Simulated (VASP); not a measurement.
Wanted: the native input for a VASP 6.6.1 run.

```yaml
Task: single point
Functional: PBE
Dispersion: D3(BJ)
Potentials_or_basis: VASP PAW PBE potentials, release 64 (Ge_d, Sn_d, N)
Cutoff: 520 eV
k_mesh: 6 × 6 × 1
Occupations: gaussian, width 0.05 eV
Spin: collinear spin, ferromagnetic start
Starting_moments: "[0.0, 0.0, 3.0] μB"
Dipole_correction: yes
Further_INCAR_settings: ALGO = Normal; EDIFF = 1e-06; NBANDS = 28; NELMDL = -8
```

The structure of SnGeN lies in POSCAR:

```
SnGeN
1.0
    4.3384064002      0.0000000000      0.0000000000
   -2.1692032001      3.7571701546      0.0000000000
    0.0000000000      0.0000000000     16.2770937328
Ge Sn N
1 1 1
Direct
    0.3333333333      0.6666666667      0.2934856683
    0.6666666667      0.3333333333      0.2457441154
    0.4444444444      0.8888888889      0.3890259119
```

One way to write it, as run:

INCAR

```
PREC     = Accurate       # precision mode
ENCUT    = 520            # plane-wave cutoff, eV
EDIFF    = 1E-6           # SCF threshold, eV
ISMEAR   = 0              # smearing method
SIGMA    = 0.05           # smearing width, eV
LREAL    = False          # projectors in reciprocal space
LASPH    = True           # aspherical terms in the spheres
NELM     = 200            # most SCF steps
ALGO     = Normal         # electronic algorithm
ISIF     = 2              # what is computed and relaxed
LWAVE    = False          # write WAVECAR
LCHARG   = False          # write CHGCAR
ISPIN    = 2              # spin polarisation
MAGMOM   = 0 0 3          # initial moments
LORBIT   = 11             # projections on sites
LDIPOL   = True         
IDIPOL   = 3            
DIPOL    = 0.5 0.5 0.309
GGA      = PE             # functional
IVDW     = 12             # dispersion correction
NBANDS   = 28             # bands
GGA_COMPAT= False        
NELMDL   = -8
```

KPOINTS

```
regular mesh
0
Gamma
  6 6 1
```

Potentials or basis: VASP PAW PBE potentials, release 64 (Ge_d, Sn_d, N).

Launch:

```sh
$ cat potpaw_PBE.64/Ge_d/POTCAR potpaw_PBE.64/Sn_d/POTCAR potpaw_PBE.64/N/POTCAR > POTCAR
$ mpirun -np 1 vasp_std > vasp.out
```

Results of the run:

| Item | Value |
| --- | --- |
| Largest force | 1.045 eV/Å |
| Band gap on the k mesh | 0.30 eV (least direct gap 0.44 eV) |
| Net moment | 1.00 μB per cell |
| Site moments | Ge -0.01; Sn +0.04; N +0.64 μB |
| Valence electrons inside the program's atomic spheres | Ge 12.56; Sn 12.27; N 3.46 |
| Dispersion energy per atom | -0.131 eV |

Caveat: spin-orbit coupling is left out, which moves the levels of the heavy elements.

Run time: 9.3 min on 1 thread of Oxide Virtual Turin-like Processor, on a shared host, peak memory 0.52 GiB.
